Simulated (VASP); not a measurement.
# MoW7 (Pm-3) in VASP: single point with PBE

Aim: the single point of MoW7 with PBE.

Everything below comes from runs of VASP 6.6.1. Logs are shortened: lines on timing, memory, paths and dates and some standing lists are left out, and cuts for length are marked.

## Step 1: The cell of the first run

It takes space group Pm-3 (No. 200, cubic). The conventional cell has a = 5.079 Å, b = 5.079 Å, c = 5.079 Å, α = 90.00°, β = 90.00°, γ = 90.00°. Mo (site symmetry m-3) has 12 W at 2.84 Å within 3.7 Å. Within 3.4 Å of W (site symmetry mm2) lie 12 W at 2.54 to 3.11 Å and 2 Mo at 2.84 Å. Within 3.7 Å of W (site symmetry m-3) lie 12 W at 2.84 Å.

## Step 2: Single point, PBE

File INCAR:

```
SYSTEM = MoW7
  ALGO = Normal
  EDIFF = 1E-6
  ENCUT = 500
  GGA = PE
  GGA_COMPAT = .False.
  ISIF = 2
  ISMEAR = 0
  LASPH = .True.
  LCHARG = .False.
  LREAL = .False.
  LWAVE = .False.
  NBANDS = 66
  NELM = 120
  PREC = Accurate
  SIGMA = 0.2
```

File KPOINTS:

```
k-points
0
Gamma
  3 3 3
  0 0 0
```

File POSCAR:

```
MoW7
1.0
    5.0791173083      0.0000000000      0.0000000000
    0.0000000000      5.0791173083      0.0000000000
    0.0000000000      0.0000000000      5.0791173083
Mo W
1 7
Direct
    0.0000000000      0.0000000000      0.0000000000
    0.5000000000      0.2500428070      0.0000000000
    0.5000000000      0.7499571930      0.0000000000
    0.0000000000      0.5000000000      0.7499571930
    0.0000000000      0.5000000000      0.2500428070
    0.7499571930      0.0000000000      0.5000000000
    0.2500428070      0.0000000000      0.5000000000
    0.5000000000      0.5000000000      0.5000000000
```

Potentials or basis: VASP PAW PBE potentials, release 64 (Mo_sv, W_sv).

Started as:

```bash
cat potpaw_PBE.64/Mo_sv/POTCAR potpaw_PBE.64/W_sv/POTCAR > POTCAR
mpirun -np 1 vasp_std > vasp.out
```

OUTCAR:

```text
SYSTEM = MoW7
   EDIFF = 1E-6
   ENCUT = 500
   GGA = PE
   ISIF = 2
   ISMEAR = 0
   LASPH = .True.
   LREAL = .False.
   NELM = 120
   PREC = Accurate

 ion  position               nearest neighbor table
   1  0.000  0.000  0.000-   2 2.84   3 2.84   4 2.84   5 2.84   6 2.84   7 2.84   6 2.84   7 2.84
                             4 2.84   5 2.84   2 2.84   3 2.84
   2  0.500  0.250  0.000-   3 2.54   3 2.54   8 2.84   8 2.84   1 2.84   1 2.84   4 3.11   6 3.11
                             7 3.11   5 3.11   6 3.11   7 3.11   4 3.11   5 3.11
   3  0.500  0.750  0.000-   2 2.54   2 2.54   8 2.84   8 2.84   1 2.84   1 2.84   7 3.11   4 3.11
                             6 3.11   7 3.11   5 3.11   6 3.11   4 3.11   5 3.11
   4  0.000  0.500  0.750-   5 2.54   5 2.54   8 2.84   8 2.84   1 2.84   1 2.84   7 3.11   3 3.11
                             2 3.11   6 3.11   7 3.11   2 3.11   3 3.11   6 3.11
   5  0.000  0.500  0.250-   4 2.54   4 2.54   8 2.84   8 2.84   1 2.84   1 2.84   3 3.11   2 3.11
                             6 3.11   6 3.11   7 3.11   2 3.11   3 3.11   7 3.11
   6  0.750  0.000  0.500-   7 2.54   7 2.54   8 2.84   8 2.84   1 2.84   1 2.84   2 3.11   3 3.11
                             4 3.11   2 3.11   3 3.11   4 3.11   5 3.11   5 3.11
   7  0.250  0.000  0.500-   6 2.54   6 2.54   8 2.84   8 2.84   1 2.84   1 2.84   3 3.11   4 3.11
                             2 3.11   3 3.11   4 3.11   5 3.11   5 3.11   2 3.11
   8  0.500  0.500  0.500-   2 2.84   3 2.84   4 2.84   5 2.84   6 2.84   7 2.84   2 2.84   3 2.84
                             6 2.84   7 2.84   4 2.84   5 2.84

  LATTYP: Found a simple cubic cell.
 ALAT       =     5.0791173083

  Lattice vectors:

 A1 = (   5.0791173083,   0.0000000000,   0.0000000000)
 A2 = (   0.0000000000,   5.0791173083,   0.0000000000)
 A3 = (   0.0000000000,   0.0000000000,   5.0791173083)

Analysis of symmetry for initial positions (statically):
=====================================================================
 Subroutine PRICEL returns:
 Original cell was already a primitive cell.

 Routine SETGRP: Setting up the symmetry group for a
 simple cubic supercell.

 Subroutine GETGRP returns: Found 24 space group operations
 (whereof 24 operations were pure point group operations)
 out of a pool of 48 trial point group operations.

The static configuration has the point symmetry T_h .

Analysis of symmetry for dynamics (positions and initial velocities):
=====================================================================
 Subroutine PRICEL returns:
 Original cell was already a primitive cell.

 Routine SETGRP: Setting up the symmetry group for a
 simple cubic supercell.

 Subroutine GETGRP returns: Found 24 space group operations
 (whereof 24 operations were pure point group operations)
 out of a pool of 48 trial point group operations.

[... 103 lines left out ...]
   NUPDOWN=      -1.0000    fix difference up-down
   EMIN   =  10.00;   EMAX   =-10.00  energy-range for DOS
   EFERMI =   0.00;   METHOD = LEGACY
   ISMEAR =     0;   SIGMA  =   0.20  broadening in eV -4-tet -1-fermi 0-gaus
   EFERMI_NEDOS =   21; number of points for ismear=-14 and -15
   IALGO  =     38    algorithm
   IMIX   =      4    mixing-type and parameters
     AMIX     =   0.40;   BMIX     =  1.00
     AMIX_MAG =   1.60;   BMIX_MAG =  1.00
  volume/ion in A,a.u.               =      16.38       110.53
  Fermi-wavevector in a.u.,A,eV,Ry     =   1.553672  2.936014 32.843047  2.413896
  Thomas-Fermi vector in A             =   2.657869
   LORBIT       =      0    0 simple, 1 ext, 2 COOP (PROOUT), +10 PAW based schemes
   GGA     = PE    functional components
   LHFCALC =     F    Hartree Fock is set to
   AEXX    =    0.0000 exact exchange contribution
   IVDW    =     0    specifies the selected vdW correction
   LEPSILON=     F    determine dielectric tensor
   LRPA    =     F    only Hartree local field effects (RPA)
 non-spin polarized calculation
 Gauss-broadening in eV      SIGMA  =   0.20
  energy-cutoff  :      500.00
  volume of cell :      131.03
 maximum number of plane-waves:      3346
 NGX is ok and might be reduce to    40

 number of electron     111.9999988 magnetization

 Free energy of the ion-electron system (eV)
  ---------------------------------------------------
  ext. energy  EPLUGINS =         0.00000000
  ---------------------------------------------------
  free energy    TOTEN  =      -100.76643473 eV

  energy without entropy =     -100.66662186  energy(sigma->0) =     -100.71652830

 E-fermi :  10.7455     XC(G=0): -13.4004

 val. band max:       10.7402837008   @ k =   0.3333   0.3333   0.0000
 cond. band min:      10.9414490501   @ k =   0.3333   0.3333   0.0000
 fundamental gap:      0.2011653493
 Fermi energy:        10.7455489127

 k-point     1 :       0.0000    0.0000    0.0000
  band No.  band energies     occupation
      1     -63.1600      2.00000
      2     -63.1210      2.00000
      3     -63.1210      2.00000
      4     -62.9869      2.00000
      5     -62.9869      2.00000
      6     -62.9869      2.00000
[... 265 lines left out ...]
     65      13.1042      0.00000
     66      13.4074      0.00000

------------------------ aborting loop because EDIFF is reached ----------------------------------------

  FORCE on cell =-STRESS in cart. coord.  units (eV):
  Direction    XX          YY          ZZ          XY          YZ          ZX
  --------------------------------------------------------------------------------------
  -------------------------------------------------------------------------------------
  Total        0.2670360      0.2670360      0.2670360      0.0000000      0.0000000      0.0000000
  in kB        3.2652445      3.2652445      3.2652445      0.0000000      0.0000000      0.0000000
  external PRESSURE =       3.2652445 kB  Pullay stress =       0.0000000 kB

 VOLUME and BASIS-vectors are now :
 -----------------------------------------------------------------------------
  energy-cutoff  :      500.00
  volume of cell :      131.03
      direct lattice vectors                 reciprocal lattice vectors
     5.079117308  0.000000000  0.000000000     0.196884604  0.000000000  0.000000000
     0.000000000  5.079117308  0.000000000     0.000000000  0.196884604  0.000000000
     0.000000000  0.000000000  5.079117308     0.000000000  0.000000000  0.196884604

 POSITION                                       TOTAL-FORCE (eV/Angst)
 -----------------------------------------------------------------------------------
      0.00000      0.00000      0.00000         0.000000      0.000000     -0.000000
      2.53956      1.27000      0.00000         0.000000      0.004538     -0.000000
      2.53956      3.80912      0.00000         0.000000     -0.004538     -0.000000
      0.00000      2.53956      3.80912         0.000000      0.000000     -0.004538
      0.00000      2.53956      1.27000         0.000000      0.000000      0.004538
      3.80912      0.00000      2.53956        -0.004538      0.000000     -0.000000
      1.27000      0.00000      2.53956         0.004538      0.000000     -0.000000
      2.53956      2.53956      2.53956         0.000000      0.000000     -0.000000
 -----------------------------------------------------------------------------------
    total drift:                                0.000000      0.000000      0.000000

  FREE ENERGIE OF THE ION-ELECTRON SYSTEM (eV)
  ---------------------------------------------------
  free  energy   TOTEN  =      -100.7664347296 eV

  energy  without entropy=     -100.6666218608  energy(sigma->0) =     -100.71652830
```

OSZICAR:

```text
N       E                     dE             d eps       ncg     rms          rms(c)
DAV:   1     0.158953593473E+04    0.15895E+04   -0.62247E+04   528   0.193E+03
DAV:   2     0.149533501750E+02   -0.15746E+04   -0.15389E+04   528   0.642E+02
DAV:   3    -0.100457826461E+03   -0.11541E+03   -0.10832E+03   606   0.157E+02
DAV:   4    -0.105720390333E+03   -0.52626E+01   -0.49842E+01   632   0.285E+01
DAV:   5    -0.105868222013E+03   -0.14783E+00   -0.14664E+00   608   0.468E+00    0.545E+01
DAV:   6    -0.101807520032E+03    0.40607E+01   -0.61795E+00   606   0.142E+01    0.212E+01
DAV:   7    -0.100810115504E+03    0.99740E+00   -0.32451E+00   592   0.966E+00    0.213E+00
DAV:   8    -0.100785560564E+03    0.24555E-01   -0.20897E-01   662   0.276E+00    0.121E+00
DAV:   9    -0.100767676971E+03    0.17884E-01   -0.56980E-02   656   0.134E+00    0.393E-01
DAV:  10    -0.100766695913E+03    0.98106E-03   -0.10616E-02   710   0.447E-01    0.201E-01
DAV:  11    -0.100766465098E+03    0.23082E-03   -0.20937E-03   680   0.294E-01    0.106E-01
DAV:  12    -0.100766440668E+03    0.24430E-04   -0.21367E-04   608   0.743E-02    0.221E-02
DAV:  13    -0.100766438590E+03    0.20779E-05   -0.14860E-05   616   0.207E-02    0.113E-02
DAV:  14    -0.100766435558E+03    0.30324E-05   -0.38625E-06   504   0.112E-02    0.325E-03
DAV:  15    -0.100766434730E+03    0.82832E-06   -0.42018E-07   328   0.375E-03
   1 F= -.10076643E+03 E0= -.10071653E+03  d E =-.998129E-01
```

stdout:

```text
POSCAR found type information on POSCAR MoW
 POSCAR found :  2 types and       8 ions
 scaLAPACK will be used
 LDA part: xc-table for (Slater+PW92), standard interpolation
 POSCAR, INCAR and KPOINTS ok, starting setup
 FFT: planning ... GRIDC
 FFT: planning ... GRID_SOFT
 FFT: planning ... GRID
 WAVECAR not read
 entering main loop
```

Wall time 53 s (1 thread of Intel Xeon 8481C, shared host); peak memory 0.25 GiB.

Results:

* Free energy: -100.7664 eV
* Pressure: 0.3 GPa
* Largest force: 0.005 eV/Å
* Band gap on the k mesh: zero (bands 56 and 57 overlap by 0.43 eV)

Forces in eV/Å, atoms in the order of the input:
```
Mo   0.000  0.000  0.000
W    0.000  0.005  0.000
W    0.000 -0.005  0.000
W    0.000  0.000 -0.005
W    0.000  0.000  0.005
W   -0.005  0.000  0.000
W    0.005  0.000  0.000
W    0.000  0.000  0.000
```

Levels at points of the mesh, in eV from the Fermi level:
```
           k point  band 52  band 53  band 54  band 55  band 56  band 57  band 58  band 59  band 60  band 61
(0.00, 0.00, 0.00)    -1.85    -1.32    -1.32    -0.44    -0.44    -0.44     1.66     1.66     1.66     1.74
```

Caveat: the k points lie up to 0.41 Å⁻¹ apart; spin-orbit coupling is left out, which moves the levels of the heavy elements.

The gap in the log of VASP goes by the Fermi energy; the results here count the filled bands.